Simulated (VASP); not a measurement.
# InP: single point with PBEsol

Crystal: InP.

```
CELL_PARAMETERS angstrom
0.00000 5.71000 -5.71000
-5.71000 0.00000 -5.71000
-5.71000 5.71000 0.00000
ATOMIC_POSITIONS crystal
In 0.49895 0.49541 0.00601
In 0.99347 0.50536 0.99720
In 0.50510 0.00695 0.99049
In 0.01335 0.99412 0.99113
In 0.49604 0.49926 0.49847
In 0.99589 0.49546 0.50787
In 0.50847 0.00032 0.49218
In 0.99739 0.00115 0.49545
P 0.74240 0.74184 0.26035
P 0.24296 0.75241 0.25385
P 0.75679 0.26792 0.21533
P 0.25669 0.23119 0.26567
P 0.74954 0.75171 0.75387
P 0.25013 0.73608 0.75564
P 0.74826 0.23397 0.75792
P 0.25423 0.26919 0.74555
```

This cell differs from its parent crystal: dynamics (nvt langevin) at 200 K, volume x 1.0, from the last frame before.

| Property | Result |
| --- | --- |
| Program | VASP 6.6.1 |
| Task | single point |
| Functional | PBEsol |
| Potentials or basis | VASP PAW PBE potentials, release 64 (In_d, P) |
| Cutoff | 520 eV |
| k mesh | 2 × 2 × 2, shifted |
| Occupations | fermi-dirac, width 0.05 eV |
| Spin | no spin polarisation |
| Dipole correction | no |
| Further INCAR settings | LREAL = Auto; ALGO = Normal; EDIFF = 1e-07; NBANDS = 86 |

```json
{
 "Pressure": "-7.9 GPa",
 "Largest force": "0.526 eV/Å",
 "Band gap on the k mesh": "zero (band 72 reaches 5.97 eV, above the bottom of band 73 at 5.67 eV)"
}
```

Forces in eV/Å, atoms in the order of the input:
```
In   0.011 -0.356  0.015
In  -0.063  0.144 -0.203
In  -0.098  0.095  0.361
In  -0.047 -0.046  0.059
In   0.064  0.032 -0.250
In   0.071 -0.102 -0.068
In  -0.058  0.106  0.084
In  -0.011  0.059  0.015
P    0.110  0.159  0.044
P    0.069 -0.174 -0.088
P   -0.088  0.443  0.268
P   -0.117 -0.182 -0.048
P    0.042 -0.439 -0.028
P   -0.290  0.245 -0.030
P    0.096 -0.012 -0.407
P    0.311  0.027  0.277
```

Stress tensor (GPa, compression positive):
```
-8.11  0.04 -0.03
 0.04 -7.88  0.11
-0.03  0.11 -7.78
```

Levels at points of the mesh, in eV from the Fermi level:
| k point | band 68 | band 69 | band 70 | band 71 | band 72 | band 73 | band 74 | band 75 |
| --- | --- | --- | --- | --- | --- | --- | --- | --- |
| (0.25, 0.25, 0.25) | -0.88 | -0.47 | -0.43 | -0.37 | -0.27 | -0.25 | 0.02 | 0.05 |

Wall time 14 min on 1 thread of Intel(R) Xeon(R) Platinum 8488C (Sapphire Rapids) (shared host), peak memory 0.65 GiB.

Caveat: the k points lie up to 0.48 Å⁻¹ apart; the PAW data sets were made with another functional, which shifts forces and pressure a little; spin-orbit coupling is left out, which moves the levels of the heavy elements.
